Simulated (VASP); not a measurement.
A run of VASP 6.6.1:

Contents of INCAR:

```
ALGO = Normal
EDIFF = 1E-6
ENCUT = 500
GGA = RE
GGA_COMPAT = F
ISIF = 2
ISMEAR = -1
IVDW = 13
LASPH = T
LCHARG = T
LELF = T
LREAL = F
LVHAR = T
LWAVE = F
NBANDS = 15
NELM = 120
PREC = Accurate
SIGMA = 0.05
```

File KPOINTS:

```
k-points
0
Gamma
  6 6 6
```

Contents of POSCAR:

```
CsI
1.0
    4.4734758827      0.0000000000      0.0000000000
    0.0000000000      4.4734758827      0.0000000000
    0.0000000000      0.0000000000      4.4734758827
Cs I
1 1
Direct
    0.0000000000      0.0000000000      0.0000000000
    0.5000000000      0.5000000000      0.5000000000
```

Potentials or basis: VASP PAW PBE potentials, release 64 (Cs_sv, I).

Run with:

```bash
$ cat potpaw_PBE.64/Cs_sv/POTCAR potpaw_PBE.64/I/POTCAR > POTCAR
$ mpirun -np 1 vasp_std > vasp.out
```

Hardware: 1 thread of Intel(R) Xeon(R) 6975P-C (Granite Rapids), on a shared host.

Q: Estimate the wall time of this run.

A: Run time: 14 s on 1 thread of Intel(R) Xeon(R) 6975P-C (Granite Rapids), on a shared host, peak memory 0.21 GiB. Counts: scf iterations 13, k points 20.
